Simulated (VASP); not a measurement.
# Al48O73 (a cell with a defect) in VASP: single point with PBEsol

Aim: the single point of Al48O73 (a cell with a defect) with PBEsol.

Program: VASP 6.6.1. These are calculated values, not measurements. Logs are shortened: lines on timing, memory, paths and dates and some standing lists are left out, and cuts for length are marked.

## 1. The cell of the first run

The cell holds a defect, 121 atoms: a = 9.548 Å, b = 9.548 Å, c = 13.014 Å, α = 90.00°, β = 90.00°, γ = 120.00°.

## 2. Single point, PBEsol

The input, INCAR:

```
SYSTEM = Al48O73
PREC = Accurate
ENCUT = 520
EDIFF = 1E-6
ISMEAR = -1
SIGMA = 0.05
LREAL = Auto
LASPH = .True.
NELM = 120
ALGO = Normal
ISIF = 2
LWAVE = .False.
LCHARG = .False.
GGA = PS
ISYM = 0
NBANDS = 357
GGA_COMPAT = .False.
NCORE = 4
```

The input, KPOINTS:

```
Automatic mesh
0
Gamma
  1 1 1
  0.25 0.25 0.25
```

The input, POSCAR:

```
Al48O73
1.0
    9.5478620000      0.0000000000      0.0000000000
   -4.7739310000      8.2686910000      0.0000000000
    0.0000000000      0.0000000000     13.0135760000
Al O
48 73
Direct
    0.3327680000      0.1664980000      0.1848630000
    0.3328800000      0.6658520000      0.1854920000
    0.8320310000      0.1653830000      0.1847290000
    0.8325930000      0.6665710000      0.1849050000
    0.1653510000      0.3334990000      0.0195050000
    0.1654790000      0.8333830000      0.0191890000
[... 113 lines left out ...]
    0.6654370000      0.9864250000      0.9163510000
    0.5763360000      0.4594480000      0.5607850000
```

Potentials or basis: VASP PAW PBE potentials, release 64 (Al, O).

Run with:

```console
> cat potpaw_PBE.64/Al/POTCAR potpaw_PBE.64/O/POTCAR > POTCAR
> mpirun -np 4 vasp_std > vasp.out
```

OUTCAR:

```text
SYSTEM = Al48O73
   PREC = Accurate
   ENCUT = 520
   EDIFF = 1E-6
   ISMEAR = -1
   LREAL = Auto
   LASPH = .True.
   NELM = 120
   ISIF = 2
   GGA = PS
   ISYM = 0

 ion  position               nearest neighbor table
   1  0.333  0.166  0.185-  49 1.86  61 1.86  59 1.86  53 1.97  89 1.97  65 1.98  41 2.65  24 2.80
                            23 2.80  21 2.80  11 3.19  10 3.22   9 3.22
   2  0.333  0.666  0.185-  62 1.85  50 1.86  60 1.86  54 1.97  90 1.98  66 1.98  42 2.66  24 2.79
                            23 2.80  22 2.81   9 3.22  10 3.22  12 3.23
   3  0.832  0.165  0.185-  63 1.86  57 1.86  51 1.86  55 1.97  91 1.97  67 1.98  43 2.65  21 2.79
                            23 2.80  22 2.81  11 3.21   9 3.24  12 3.24
   4  0.833  0.667  0.185-  52 1.86  64 1.86  58 1.86  92 1.97  56 1.97  68 1.98  44 2.65  24 2.80
                            22 2.80  21 2.80  11 3.22  12 3.23  10 3.23
   5  0.165  0.333  0.020-  91 1.85  65 1.86  54 1.86 105 1.96 117 1.97  81 1.98  45 2.65  42 2.80
                            41 2.80  43 2.81  22 3.21  21 3.22  24 3.23
   6  0.165  0.833  0.019-  53 1.85  92 1.86  66 1.86  82 1.97 106 1.97 118 1.98  46 2.64  42 2.79
                            44 2.80  41 2.80  21 3.22  23 3.22  22 3.22
   7  0.666  0.333  0.019-  89 1.86  56 1.86  67 1.86 107 1.96  83 1.97 119 1.98  47 2.66  43 2.79
                            41 2.80  44 2.80  22 3.23  23 3.23  24 3.23
   8  0.666  0.833  0.018-  90 1.86  55 1.86  68 1.86  84 1.97 120 1.98 108 1.98  48 2.66  44 2.80
                            43 2.80  42 2.80  23 3.22  21 3.23  24 3.23
   9  0.166  0.333  0.314-  61 1.85  50 1.86  57 1.87  73 1.96 101 1.98  77 1.98  13 2.65  17 2.79
                            18 2.80  20 2.80   2 3.22   1 3.22   3 3.24
  10  0.167  0.833  0.313-  62 1.85  58 1.86  49 1.86  78 1.95 102 1.97  74 1.98  14 2.67  19 2.79
                            18 2.81  17 2.82   2 3.22   1 3.22   4 3.23
  11  0.665  0.331  0.311-  63 1.85  59 1.86  52 1.86  79 1.92 103 1.97  75 2.00  15 2.64  20 2.79
                            19 2.81  18 2.81   1 3.19   3 3.21   4 3.22
  12  0.666  0.832  0.315-  60 1.86  64 1.86  51 1.86 104 1.96  80 1.97  76 1.98  16 2.67  19 2.79
                            17 2.79  20 2.81   4 3.23   2 3.23   3 3.24
  13  0.160  0.332  0.518-  97 1.81  95 1.85  70 1.87  77 1.94 101 1.98  73 1.99   9 2.65  39 2.76
                            38 2.80  37 2.82  28 3.15  25 3.20  26 3.22
  14  0.172  0.837  0.518-  96 1.81  98 1.83  69 1.85 102 1.94  74 1.99  78 2.00  10 2.67  40 2.75
                            37 2.76  38 2.78  27 3.19  26 3.25  25 3.26
  15  0.662  0.325  0.513-  93 1.86  99 1.88  75 1.92 121 1.94  72 1.96 103 2.00  79 2.04  11 2.64
                            39 2.77  37 2.78  40 2.94  27 3.20  26 3.28
  16  0.665  0.830  0.520- 100 1.86  71 1.87  94 1.87  76 1.98  80 1.98 104 2.00  12 2.67  38 2.80
                            39 2.80  40 2.84  25 3.23  27 3.24  28 3.30
  17  0.999  0.001  0.350-  73 1.85  78 1.86 104 1.86  57 1.96  64 1.96  49 1.97  21 2.64   9 2.79
                            12 2.79  10 2.82  40 3.16  37 3.21  39 3.22
  18  0.999  0.499  0.351- 103 1.86  77 1.86  74 1.87  50 1.97  58 1.97  63 1.98  22 2.65   9 2.80
                            10 2.81  11 2.81  40 3.17  38 3.24  39 3.25
  19  0.499  0.998  0.351-  75 1.86 102 1.86  80 1.87  62 1.96  51 1.97  59 1.99  23 2.65  12 2.79
                            10 2.79  11 2.81  39 3.22  38 3.23  37 3.26
  20  0.500  0.498  0.353-  79 1.86 101 1.87  76 1.88  52 1.98  60 1.99  61 2.00  24 2.67  11 2.79
                             9 2.80  12 2.81  37 3.21  38 3.24  40 3.28
  21  0.999  1.000  0.147-  92 1.86  65 1.86  55 1.86  57 1.97  49 1.97  64 1.98  17 2.64   3 2.79
                             4 2.80   1 2.80   6 3.22   5 3.22   8 3.23
[... 45 lines left out ...]
                             6 2.80   7 2.80  32 3.21  30 3.22  29 3.23
  45  0.161  0.332  0.816- 110 1.85  85 1.86 113 1.86  81 1.95 117 1.97 105 1.98   5 2.65  29 2.78
                            30 2.78  32 2.83  35 3.22  33 3.26  34 3.29  28 3.30
  46  0.167  0.835  0.816- 114 1.86 109 1.86  86 1.86 106 1.96 118 1.96  82 1.97   6 2.64  31 2.79
                            29 2.80  30 2.80  36 3.16  34 3.17  33 3.22
  47  0.665  0.335  0.814- 115 1.86 112 1.87  87 1.88 119 1.97  83 1.97 107 1.98   7 2.66  32 2.79
                            31 2.80  30 2.80  33 3.24  35 3.24  36 3.25
  48  0.664  0.833  0.814-  88 1.86 111 1.86 116 1.88 120 1.97  84 1.97 108 1.98   8 2.66  31 2.80
                            29 2.81  32 2.81  36 3.18  35 3.23  34 3.24
  49  0.153  0.000  0.249-   1 1.86  10 1.86  21 1.97  17 1.97
  50  0.152  0.499  0.250-   9 1.86   2 1.86  18 1.97  22 1.98
  51  0.652  0.998  0.249-   3 1.86  12 1.86  19 1.97  23 1.98
  52  0.652  0.500  0.248-   4 1.86  11 1.86  24 1.96  20 1.98
  53  0.332  0.013  0.083-   6 1.85  23 1.86  41 1.97   1 1.97
  54  0.333  0.514  0.083-   5 1.86  24 1.86   2 1.97  42 1.97
[... 15 lines left out ...]
  70  0.178  0.514  0.583-  26 1.86  13 1.87  38 1.97  34 1.99
  71  0.678  0.012  0.583-  27 1.86  16 1.87  39 1.97  35 1.98
  72  0.745  0.533  0.584- 121 1.43  40 1.85  36 1.85  15 1.96  28 2.63
  73  0.164  0.180  0.415-  17 1.85  37 1.85   9 1.96  13 1.99
  74  0.166  0.680  0.416-  38 1.86  18 1.87  10 1.98  14 1.99
  75  0.666  0.178  0.415-  39 1.86  19 1.86  15 1.92  11 2.00
  76  0.669  0.680  0.417-  40 1.87  20 1.88  16 1.98  12 1.98
  77  0.012  0.332  0.416-  18 1.86  39 1.87  13 1.94   9 1.98
  78  0.018  0.838  0.414-  40 1.79  17 1.86  10 1.95  14 2.00
[... 41 lines left out ...]
 120  0.665  0.986  0.916-  43 1.86  31 1.86  48 1.97   8 1.98
 121  0.576  0.459  0.561-  72 1.43  28 1.74  15 1.94  40 2.60

IMPORTANT INFORMATION: All symmetrisations will be switched off!
NOSYMM: (Re-)initialisation of all symmetry stuff for point group C_1.

----------------------------------------------------------------------------------------

                                     Primitive cell

  volume of cell :    1027.4000

  direct lattice vectors                    reciprocal lattice vectors
     9.547862000  0.000000000  0.000000000     0.104735489  0.060469063  0.000000000
    -4.773931000  8.268691000  0.000000000     0.000000000  0.120938127  0.000000000
     0.000000000  0.000000000 13.013576000     0.000000000  0.000000000  0.076842829

  length of vectors
     9.547862000  9.547861962 13.013576000     0.120938126  0.120938127  0.076842829

  position of ions in fractional coordinates (direct lattice)
     0.332768000  0.166498000  0.184863000
     0.332880000  0.665852000  0.185492000
     0.832031000  0.165383000  0.184729000
     0.832593000  0.666571000  0.184905000
     0.165351000  0.333499000  0.019505000
     0.165479000  0.833383000  0.019189000
[... 113 lines left out ...]
     0.665437000  0.986425000  0.916351000
     0.576336000  0.459448000  0.560785000

  ion indices of the primitive-cell ions
   primitive index   ion index
                 1           1
                 2           2
                 3           3
                 4           4
                 5           5
                 6           6
[... 97 lines left out ...]
               104         104
               105         105
   k-points           NKPTS =      6   k-points in BZ     NKDIM =      6   number of bands    NBANDS=    357
   number of dos      NEDOS =    301   number of ions     NIONS =    121
   total plane-waves  NPLWV = 508032
   dimension x,y,z NGX =    72 NGY =   72 NGZ =   98
   dimension x,y,z NGXF=   144 NGYF=  144 NGZF=  196
   ions per type =              48  73
   NGX,Y,Z   is equivalent  to a cutoff of  12.54, 12.54, 12.52 a.u.
   NGXF,Y,Z  is equivalent  to a cutoff of  25.07, 25.07, 25.04 a.u.
 SYSTEM =  Al48O73
   PREC   = accura    normal or accurate (medium, high low for compatibility)
   ISTART =      0    job   : 0-new  1-cont  2-samecut
   ICHARG =      2    charge: 1-file 2-atom 10-const
   ISPIN  =      1    spin polarized calculation?
   LNONCOLLINEAR =      F non collinear calculations
   LSORBIT =      F    spin-orbit coupling
   LASPH  =      T    aspherical Exc in radial PAW
   ENCUT  =  520.0 eV  38.22 Ry    6.18 a.u.  17.75 17.75 24.20*2*pi/ulx,y,z
   NELM   =    120;   NELMIN=  2; NELMDL= -5     # of ELM steps
   EDIFF  = 0.1E-05   stopping-criterion for ELM
   LREAL  =      T    real-space projection
   EDIFFG = 0.1E-04   stopping-criterion for IOM
   NSW    =      0    number of steps for IOM
   IBRION =     -1    ionic relax: 0-MD 1-quasi-New 2-CG
   NFREE  =      0    steps in history (QN), initial steepest desc. (CG)
   ISIF   =      2    stress and relaxation
   ISYM   =      0    0-nonsym 1-usesym 2-fastsym
   POTIM  = 0.5000    time-step for ionic-motion
   TEBEG  =    0.0;   TEEND  =   0.0 temperature during run
   PSTRESS=    0.0 pullay stress
   NELECT =     582.0000    total number of electrons
   NUPDOWN=      -1.0000    fix difference up-down
   EMIN   =  10.00;   EMAX   =-10.00  energy-range for DOS
   EFERMI =   0.00;   METHOD = LEGACY
   ISMEAR =    -1;   SIGMA  =   0.05  broadening in eV -4-tet -1-fermi 0-gaus
   EFERMI_NEDOS =   21; number of points for ismear=-14 and -15
   IALGO  =     38    algorithm
   IMIX   =      4    mixing-type and parameters
     AMIX     =   0.40;   BMIX     =  1.00
     AMIX_MAG =   1.60;   BMIX_MAG =  1.00
  volume/ion in A,a.u.               =       8.49        57.30
  Fermi-wavevector in a.u.,A,eV,Ry     =   1.354574  2.559773 24.964921  1.834870
  Thomas-Fermi vector in A             =   2.481734
   LORBIT       =      0    0 simple, 1 ext, 2 COOP (PROOUT), +10 PAW based schemes
   GGA     = PS    functional components
   LHFCALC =     F    Hartree Fock is set to
   AEXX    =    0.0000 exact exchange contribution
   IVDW    =     0    specifies the selected vdW correction
   LEPSILON=     F    determine dielectric tensor
   LRPA    =     F    only Hartree local field effects (RPA)
 non-spin polarized calculation
  energy-cutoff  :      520.00
  volume of cell :     1027.40
 maximum number of plane-waves:     27659
 NGX is ok and might be reduce to    72

 number of electron     581.9999965 magnetization

 Free energy of the ion-electron system (eV)
  ---------------------------------------------------
  ext. energy  EPLUGINS =         0.00000000
  ---------------------------------------------------
  free energy    TOTEN  =      -945.52977226 eV

  energy without entropy =     -945.52977226  energy(sigma->0) =     -945.52977226

 E-fermi :   8.0052     XC(G=0): -11.9448

 val. band max:        6.7550326981   @ k =   0.2500   0.2500   0.2500
 cond. band min:      12.1826264464   @ k =   0.2500   0.2500   0.2500
 fundamental gap:      5.4275937483
 Fermi energy:         8.0052077735

 k-point     1 :       0.2500    0.2500    0.2500
  band No.  band energies     occupation
      1     -15.9932      2.00000
      2     -12.9057      2.00000
      3     -12.6990      2.00000
      4     -12.6451      2.00000
      5     -12.5871      2.00000
      6     -12.4340      2.00000
[... 1825 lines left out ...]
    302      15.1994      0.00000
    303      15.2343      0.00000
 [bands above 303 left out]

------------------------ aborting loop because EDIFF is reached ----------------------------------------

  FORCE on cell =-STRESS in cart. coord.  units (eV):
  Direction    XX          YY          ZZ          XY          YZ          ZX
  --------------------------------------------------------------------------------------
  -------------------------------------------------------------------------------------
  Total       18.5876309     16.2046015     12.7500801      3.8607851      2.0470561     -2.8212706
  in kB       28.9864529     25.2702413     19.8830931      6.0206955      3.1922786     -4.3996262
  external PRESSURE =      24.7132624 kB  Pullay stress =       0.0000000 kB

 VOLUME and BASIS-vectors are now :
 -----------------------------------------------------------------------------
  energy-cutoff  :      520.00
  volume of cell :     1027.40
      direct lattice vectors                 reciprocal lattice vectors
     9.547862000  0.000000000  0.000000000     0.104735489  0.060469063  0.000000000
    -4.773931000  8.268691000  0.000000000     0.000000000  0.120938127  0.000000000
     0.000000000  0.000000000 13.013576000     0.000000000  0.000000000  0.076842829

 POSITION                                       TOTAL-FORCE (eV/Angst)
 -----------------------------------------------------------------------------------
      2.38237      1.37672      2.40573        -0.001579      0.000526      0.001658
     -0.00044      5.50572      2.41391        -0.002845     -0.001052     -0.002971
      7.15459      1.36750      2.40398        -0.004058     -0.002170      0.001706
      4.76732      5.51167      2.40628        -0.004068     -0.001139      0.000615
     -0.01335      2.75760      0.25383        -0.001872      0.001451     -0.008944
     -2.39854      6.89099      0.24972        -0.004855      0.002844     -0.009107
[... 113 lines left out ...]
      1.64438      8.15644     11.92500         0.002172     -0.004489      0.005859
      3.30940      3.79903      7.29782        -0.236915     -0.129594     -0.062599
 -----------------------------------------------------------------------------------
    total drift:                                0.023985     -0.014221      0.017807

  FREE ENERGIE OF THE ION-ELECTRON SYSTEM (eV)
  ---------------------------------------------------
  free  energy   TOTEN  =      -945.5297722597 eV

  energy  without entropy=     -945.5297722596  energy(sigma->0) =     -945.52977226
```

It took 32 min on 4 MPI ranks of Oxide Virtual Turin-like, shared host; peak memory 0.55 GiB.

What came out:

| Item | Value |
| --- | --- |
| Free energy | -945.5298 eV |
| Pressure | 2.5 GPa |
| Largest force | 0.306 eV/Å |
| Band gap on the k mesh | 5.43 eV |

Forces on the atoms (eV/Å):
```
Al  -0.002  0.001  0.002
Al  -0.003 -0.001 -0.003
Al  -0.004 -0.002  0.002
Al  -0.004 -0.001  0.001
Al  -0.002  0.001 -0.009
Al  -0.005  0.003 -0.009
Al  -0.004  0.002 -0.007
Al  -0.004  0.004 -0.008
Al   0.002 -0.004  0.005
Al   0.000  0.002  0.002
Al  -0.001 -0.007  0.004
Al  -0.001 -0.003  0.000
Al  -0.006  0.001 -0.002
Al   0.009  0.015 -0.012
Al  -0.018  0.023  0.014
Al  -0.010  0.007  0.002
Al  -0.001  0.000  0.005
Al   0.002  0.003  0.001
Al  -0.001  0.005  0.002
Al   0.000  0.000  0.004
Al   0.005  0.002  0.004
Al   0.006  0.000  0.002
Al   0.004  0.002  0.001
Al   0.006 -0.001  0.003
Al   0.007  0.006  0.004
Al  -0.014  0.001 -0.002
Al   0.008 -0.006  0.003
Al   0.015  0.001 -0.017
Al  -0.004  0.003 -0.004
Al  -0.006 -0.003 -0.008
Al  -0.001  0.000 -0.008
Al  -0.007  0.000 -0.006
Al  -0.004  0.002 -0.003
Al   0.001  0.001 -0.007
Al  -0.003 -0.002 -0.002
Al   0.005 -0.029 -0.018
Al   0.004  0.011  0.012
Al  -0.004  0.001  0.011
Al   0.005 -0.004  0.009
Al  -0.003 -0.022  0.025
Al   0.001 -0.001 -0.002
Al   0.000 -0.002 -0.007
Al  -0.002  0.000 -0.001
Al  -0.003 -0.005 -0.003
Al   0.003 -0.003 -0.004
Al   0.001  0.001 -0.009
Al   0.000  0.000  0.000
Al  -0.005  0.001  0.000
O   -0.004  0.001 -0.009
O   -0.003  0.000 -0.007
O   -0.006  0.001 -0.006
O   -0.002  0.005 -0.005
O    0.000  0.004  0.004
O    0.000  0.004  0.001
O    0.000  0.004  0.003
O    0.000  0.005  0.002
O    0.003 -0.002 -0.002
O    0.002 -0.002 -0.001
O   -0.001 -0.004 -0.006
O    0.001 -0.005  0.004
O    0.004  0.008 -0.004
O    0.005  0.006 -0.006
O    0.007  0.009 -0.002
O    0.003  0.003 -0.006
O    0.004 -0.001  0.006
O    0.004  0.000  0.006
O    0.002 -0.003  0.008
O    0.004 -0.003  0.005
O   -0.008  0.008  0.003
O    0.012 -0.001 -0.009
O    0.007  0.009 -0.003
O    0.257  0.158  0.050
O   -0.003  0.011 -0.008
O   -0.004  0.004 -0.012
O    0.001 -0.002 -0.013
O   -0.006  0.002 -0.009
O    0.006 -0.001 -0.001
O    0.007  0.002 -0.010
O    0.003 -0.005 -0.006
O    0.003  0.006 -0.007
O    0.006  0.006  0.007
O    0.004  0.006  0.002
O    0.005  0.005  0.005
O    0.000  0.009  0.008
O    0.000  0.003  0.000
O   -0.005  0.011  0.005
O   -0.001  0.006 -0.002
O    0.004  0.003  0.002
O   -0.004 -0.004  0.005
O   -0.005 -0.005  0.004
O   -0.003 -0.005  0.005
O   -0.004 -0.005  0.005
O   -0.009  0.006  0.001
O    0.005 -0.004 -0.004
O   -0.007 -0.004 -0.005
O   -0.031 -0.011  0.009
O    0.009 -0.033 -0.005
O    0.005  0.009 -0.007
O    0.013 -0.005  0.002
O    0.003 -0.013 -0.003
O   -0.006 -0.010 -0.008
O   -0.002 -0.002 -0.004
O   -0.003 -0.002 -0.005
O   -0.003 -0.003 -0.001
O   -0.006 -0.004  0.004
O   -0.001 -0.002  0.001
O   -0.002 -0.001  0.003
O    0.000 -0.001  0.002
O    0.012  0.000  0.007
O   -0.016 -0.003  0.022
O    0.007  0.000  0.005
O    0.010  0.001  0.019
O    0.002 -0.003  0.005
O   -0.008 -0.010  0.013
O   -0.002 -0.013  0.002
O   -0.004 -0.009  0.002
O    0.004 -0.001  0.011
O    0.001 -0.001  0.008
O    0.010  0.000  0.008
O    0.002 -0.004  0.006
O   -0.237 -0.130 -0.063
```

Caveat: the PAW data sets were made with another functional, which shifts forces and pressure a little.
